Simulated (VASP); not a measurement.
Wanted: the native input for a VASP 6.6.1 run.

```yaml
Task: single point
Functional: PBE
Dispersion: D3(BJ)
Potentials_or_basis: VASP PAW PBE potentials, release 64 (Si)
Cutoff: 400 eV
k_mesh: 9 × 9 × 1
Occupations: gaussian, width 0.1 eV
Spin: no spin polarisation
Dipole_correction: yes
Further_INCAR_settings: ALGO = Normal; EDIFF = 1e-06; NBANDS = 16; NELMDL = -8
```

The structure of Si lies in POSCAR:

```
Si
1.0
    3.8475254766      0.0000000000      0.0000000000
   -1.9237627383      3.3320548045      0.0000000000
    0.0000000000      0.0000000000     18.4415958146
Si
4
Direct
    0.3333333333      0.6666666667      0.2905293555
    0.6666666667      0.3333333333      0.2440135900
    0.3333333333      1.6666666667      0.4431188097
    0.6666666667      1.3333333333      0.3965714523
```

This cell differs from its parent crystal: layers slid over each other, then relaxed in part.

One way to write it, as run:

INCAR

```
SYSTEM = Si
PREC = Accurate ; ENCUT = 400
EDIFF = 1E-6 ; ISMEAR = 0
SIGMA = 0.1 ; LREAL = .FALSE.
LASPH = .TRUE. ; NELM = 120
ALGO = Normal ; ISIF = 2
LWAVE = .FALSE. ; LCHARG = .TRUE.
LDIPOL = .TRUE. ; IDIPOL = 3
DIPOL = 0.5 0.5 0.344 ; GGA = PE
IVDW = 12 ; LELF = .TRUE.
LVHAR = .TRUE. ; LVACPOTAV = .TRUE.
NBANDS = 16 ; GGA_COMPAT = .FALSE.
NELMDL = -8
```

KPOINTS

```
regular mesh
0
G
  9 9 1
  0 0 0
```

Potentials or basis: VASP PAW PBE potentials, release 64 (Si).

The run is started by

```console
$ cat potpaw_PBE.64/Si/POTCAR > POTCAR
$ mpirun -np 1 vasp_std > vasp.out
```

It gave:

| Quantity | Value |
| --- | --- |
| Largest force | 0.011 eV/Å |
| Band gap on the k mesh | zero (bands 8 and 9 overlap by 0.13 eV) |
| Dispersion energy per atom | -0.245 eV |

Caveat: the cell differs from its parent crystal (layers slid over each other, then relaxed in part).

It took 72 s on 1 thread of Intel Xeon 8481C, with other jobs on the host, peak memory 0.28 GiB.
